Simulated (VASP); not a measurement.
A run of VASP 6.6.1 is set up as follows.

The input INCAR:

```
SYSTEM = SiC
  PREC = Accurate
  ENCUT = 600
  EDIFF = 1E-6
  ISMEAR = 0
  SIGMA = 0.1
  LREAL = .False.
  LASPH = .True.
  NELM = 120
  ALGO = Normal
  ISIF = 2
  LWAVE = .False.
  LCHARG = .False.
  GGA = PE
  NBANDS = 16
  GGA_COMPAT = .False.
```

The input KPOINTS:

```
Automatic mesh
0
Gamma
  6 6 4
  0 0 0
```

Contents of POSCAR:

```
SiC
1.0
    3.0800000000      0.0000000000      0.0000000000
   -1.5400000000      2.6673582000      0.0000000000
    0.0000000000      0.0000000000      5.0500000000
Si C
2 2
Direct
    0.3333333000      0.6666667000      0.0000000000
    0.6666667000      0.3333333000      0.5000000000
    0.3333333000      0.6666667000      0.3770000000
    0.6666667000      0.3333333000      0.8770000000
```

Potentials or basis: VASP PAW PBE potentials, release 64 (Si, C).

Launch:

```bash
$ cat potpaw_PBE.64/Si/POTCAR potpaw_PBE.64/C/POTCAR > POTCAR
$ mpirun -np 1 vasp_std > vasp.out
```

(1) Estimate the pressure.

(2) Estimate the largest force.

(3) What does it give for the band gap on the k mesh?

Results:

(1) 2.6 GPa.

(2) 0.090 eV/Å.

(3) 2.32 eV (least direct gap 3.97 eV).

Run time: the PBE single point behind this (4 atoms in its input) took 16 s of wall time on one MPI rank of Intel Xeon 8481C. The host was shared with other jobs.
